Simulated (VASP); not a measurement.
# Si15GeC15 (a cell with a defect) in VASP: notebook, part 2 of 2

VASP 6.6.1.

### Step 3. Single point, PBE

The input, INCAR:

```
ALGO = Normal
EDIFF = 1E-6
ENCUT = 520
GGA = PE
GGA_COMPAT = False
ISIF = 2
ISMEAR = -1
LASPH = True
LCHARG = False
LREAL = Auto
LWAVE = False
NBANDS = 88
NELECT = 132.0
NELM = 120
PREC = Accurate
SIGMA = 0.01
```

The input, KPOINTS:

```
Automatic mesh
0
Gamma
  1 1 1
  0.25 0.25 0.25
```

The input, POSCAR:

```
Si15GeC15
1.0
   -4.3797050000      4.3797050000     -4.3797050000
    4.3797050000      4.3797050000      4.3797050000
    4.3797050000     -4.3797050000     -4.3797050000
Si Ge C
15 1 15
Direct
    0.0001062857     -0.0002358606      0.7496133872
   -0.0181646937      0.2503901518      0.5003912364
   -0.0000621046      0.5003601841      0.2506027232
    0.0007994831      0.7496614498      0.0006574644
    0.2507365222     -0.0184684813      0.5003938621
    0.2507359514      0.5010516690      0.0002429387
    0.2507455411      0.7494136021      0.7514435333
    0.5006890875     -0.0004000269      0.2506021524
    0.5013884497      0.2503965450      0.0002469344
    0.5196506386      0.5193078073      0.7692966764
    0.5015548992      0.7511778761      0.5014118531
    0.7499948056      0.0004525419      0.0006520987
    0.7497587166      0.2504075046      0.7514494698
    0.7515096336      0.5012149220      0.5014118531
    0.7517285982      0.7513911325      0.2524359517
    0.2507553591      0.2504242866      0.2530501484
    0.0025191194      0.2503998557      0.7516059872
    0.0031872010      0.5018567461      0.5013850248
   -0.0007199115      0.7513802870      0.2499248237
    0.2507429153      0.0021792564      0.7516114670
   -0.0079499647     -0.0082886861     -0.0055089327
    0.2507467969      0.5091291537      0.2531838332
    0.2507424587      0.7508033075      0.0008493723
    0.5021979791      0.0028505345      0.5013877647
    0.5094554314      0.2504060205      0.2531850890
    0.4989598615      0.4986194276     -0.0001822041
    0.4983093610      0.7494269591      0.7489447349
    0.7517070214     -0.0010631995      0.2499185447
    0.7511433989      0.2504023673      0.0008553087
    0.7497806359      0.4979756627      0.7489546670
    0.7503506515      0.7500115875      0.5004647573
```

Potentials or basis: VASP PAW PBE potentials, release 64 (Si, Ge_d, C).

Command:

```bash
cat potpaw_PBE.64/Si/POTCAR potpaw_PBE.64/Ge_d/POTCAR potpaw_PBE.64/C/POTCAR > POTCAR
mpirun -np 1 vasp_std > vasp.out
```

OUTCAR:

```text
EDIFF = 1E-6
   ENCUT = 520
   GGA = PE
   ISIF = 2
   ISMEAR = -1
   LASPH = True
   LREAL = Auto
   NELECT = 132.0
   NELM = 120
   PREC = Accurate

 ion  position               nearest neighbor table
   1  0.000  1.000  0.750-  20 1.89  17 1.89  31 1.89  21 1.90  15 3.08  14 3.09  11 3.09   5 3.10
                             2 3.10   7 3.10  13 3.10   4 3.10  12 3.10   9 3.10   6 3.10
   2  0.982  0.250  0.500-  28 1.86  18 1.86  17 1.86   8 2.98  14 2.98  13 2.99  15 3.09   7 3.09
                            12 3.10   3 3.10   1 3.10   6 3.10
   3  1.000  0.500  0.251-  22 1.87  18 1.89  29 1.89  19 1.91   5 2.98   9 3.09  13 3.09  14 3.09
                            15 3.09   4 3.09  12 3.10   2 3.10   7 3.10   6 3.10  11 3.11
   4  0.001  0.750  0.001-  21 1.87  19 1.89  23 1.89  30 1.91  10 2.98   6 3.09   7 3.09  14 3.09
                             3 3.09  13 3.09   8 3.10   5 3.10  15 3.10   1 3.10  12 3.11
   5  0.251  0.982  0.500-  24 1.86  19 1.86  20 1.86   3 2.98  11 2.98   7 2.99  15 3.09  13 3.09
                             4 3.10   8 3.10   1 3.10   9 3.10
   6  0.251  0.501  0.000-  17 1.89  26 1.89  23 1.89  22 1.90   7 3.08   4 3.09   8 3.09   2 3.10
                            10 3.10  13 3.10  15 3.10   3 3.10  11 3.10   1 3.10   9 3.11
   7  0.251  0.749  0.751-  18 1.88  27 1.88  23 1.89  20 1.92   5 2.99   6 3.08   8 3.09   4 3.09
                            14 3.09  12 3.09  10 3.09   2 3.09   3 3.10  11 3.10   9 3.10   1 3.10
[... 339 lines left out ...]
------------------------ aborting loop because EDIFF is reached ----------------------------------------

  FORCE on cell =-STRESS in cart. coord.  units (eV):
  Direction    XX          YY          ZZ          XY          YZ          ZX
  --------------------------------------------------------------------------------------
  -------------------------------------------------------------------------------------
  Total      -19.2345988    -19.2157219    -19.2160510      1.6229645     -1.6244227      1.6213859
  in kB      -91.7062947    -91.6162936    -91.6178626      7.7379344     -7.7448864      7.7304080
  external PRESSURE =     -91.6468170 kB  Pullay stress =       0.0000000 kB

 VOLUME and BASIS-vectors are now :
 -----------------------------------------------------------------------------
  energy-cutoff  :      520.00
  volume of cell :      336.04
      direct lattice vectors                 reciprocal lattice vectors
    -4.379705000  4.379705000 -4.379705000     0.000000000  0.114162940 -0.114162940
     4.379705000  4.379705000  4.379705000     0.114162940  0.114162940  0.000000000
     4.379705000 -4.379705000 -4.379705000     0.114162940  0.000000000 -0.114162940

 POSITION                                       TOTAL-FORCE (eV/Angst)
 -----------------------------------------------------------------------------------
      7.66129      1.09605      1.09512         0.008324     -0.004332     -0.009688
     -1.01195      3.20522     -5.39508        -0.006279      0.007004     -0.003234
     -1.09044      5.47330     -3.28557        -0.010870      0.000135     -0.010043
      3.28267      3.28392      3.27691         0.005821      0.011466      0.000032
      5.39224      3.20539      1.00909         0.003192      0.006172      0.005307
      1.09737      3.29154      1.09525         0.006896     -0.007568     -0.010061
[... 23 lines left out ...]
      2.17737      2.18460     -4.38303        -0.017278     -0.005310      0.000578
      2.19040      4.37926     -2.19337        -0.001980      0.004945     -0.004517
 -----------------------------------------------------------------------------------
    total drift:                                0.015636     -0.037749      0.009608

  FREE ENERGIE OF THE ION-ELECTRON SYSTEM (eV)
  ---------------------------------------------------
  free  energy   TOTEN  =      -243.2822455496 eV

  energy  without entropy=     -243.2822455496  energy(sigma->0) =     -243.28224555
```

OSZICAR:

```text
N       E                     dE             d eps       ncg     rms          rms(c)
DAV:   1     0.690585137032E+03    0.69059E+03   -0.58082E+04   232   0.177E+03
DAV:   2    -0.143322816016E+03   -0.83391E+03   -0.76399E+03   208   0.526E+02
DAV:   3    -0.264304052145E+03   -0.12098E+03   -0.11855E+03   200   0.119E+02
DAV:   4    -0.271499616845E+03   -0.71956E+01   -0.71555E+01   216   0.356E+01
DAV:   5    -0.271735572914E+03   -0.23596E+00   -0.23574E+00   208   0.574E+00    0.338E+01
DAV:   6    -0.243826542979E+03    0.27909E+02   -0.89586E+01   232   0.256E+01    0.147E+01
DAV:   7    -0.243387169344E+03    0.43937E+00   -0.87380E+00   200   0.791E+00    0.686E+00
DAV:   8    -0.243288155879E+03    0.99013E-01   -0.56467E-01   248   0.282E+00    0.203E+00
DAV:   9    -0.243280307024E+03    0.78489E-02   -0.78896E-02   200   0.999E-01    0.364E-01
DAV:  10    -0.243281503987E+03   -0.11970E-02   -0.94697E-03   224   0.385E-01    0.236E-01
DAV:  11    -0.243282154720E+03   -0.65073E-03   -0.10076E-03   192   0.122E-01    0.667E-02
DAV:  12    -0.243282239155E+03   -0.84435E-04   -0.18972E-04   200   0.492E-02    0.215E-02
DAV:  13    -0.243282244173E+03   -0.50174E-05   -0.17956E-05   232   0.205E-02    0.716E-03
DAV:  14    -0.243282245466E+03   -0.12931E-05   -0.26634E-06   160   0.548E-03    0.336E-03
DAV:  15    -0.243282245550E+03   -0.83968E-07   -0.54176E-07   112   0.290E-03
   1 F= -.24328225E+03 E0= -.24328225E+03  d E =-.831503E-11
```

stdout:

```text
POSCAR found type information on POSCAR SiGeC
 POSCAR found :  3 types and      31 ions
 scaLAPACK will be used
 LDA part: xc-table for (Slater+PW92), standard interpolation
 POSCAR, INCAR and KPOINTS ok, starting setup
 FFT: planning ... GRIDC
 FFT: planning ... GRID_SOFT
 FFT: planning ... GRID
 WAVECAR not read
 entering main loop
 the old and the new charge density differ
 old charge density:   134.00000 new  132.00000
    0.338E+01
```

Run time: 86 s. Hardware: 1 thread of Intel Xeon 8481C, shared host; peak memory 0.41 GiB.

Results:

```
Free energy   : -243.2822 eV
Largest force : 0.028 eV/Å
```

Forces in eV/Å, atoms in the order of the input:
```
Si   0.008 -0.004 -0.010
Si  -0.006  0.007 -0.003
Si  -0.011  0.000 -0.010
Si   0.006  0.011  0.000
Si   0.003  0.006  0.005
Si   0.007 -0.008 -0.010
Si   0.004  0.004  0.004
Si   0.006  0.002  0.011
Si   0.009 -0.008 -0.007
Si  -0.008 -0.004  0.007
Si  -0.013 -0.008  0.001
Si   0.000  0.011 -0.010
Si  -0.004  0.003 -0.005
Si  -0.002 -0.008  0.011
Si  -0.005 -0.003  0.005
Ge   0.002 -0.002 -0.004
C   -0.006  0.005 -0.006
C   -0.002  0.009  0.003
C    0.009  0.006  0.020
C    0.014  0.009  0.005
C    0.018  0.007 -0.017
C   -0.012 -0.015 -0.018
C    0.002  0.009 -0.004
C    0.000  0.007  0.003
C    0.018 -0.014  0.009
C   -0.008 -0.025  0.004
C   -0.001 -0.009  0.026
C   -0.009  0.004 -0.001
C   -0.002  0.009 -0.007
C   -0.017 -0.005  0.001
C   -0.002  0.005 -0.005
```

Caveat: the k points lie up to 1.01 Å⁻¹ apart, too coarse for converged energies, forces and pressures; the cell carries a net charge on a neutralising background, which shifts energy and pressure; the cell is charged against a uniform background, so pressure and absolute levels hang on convention.
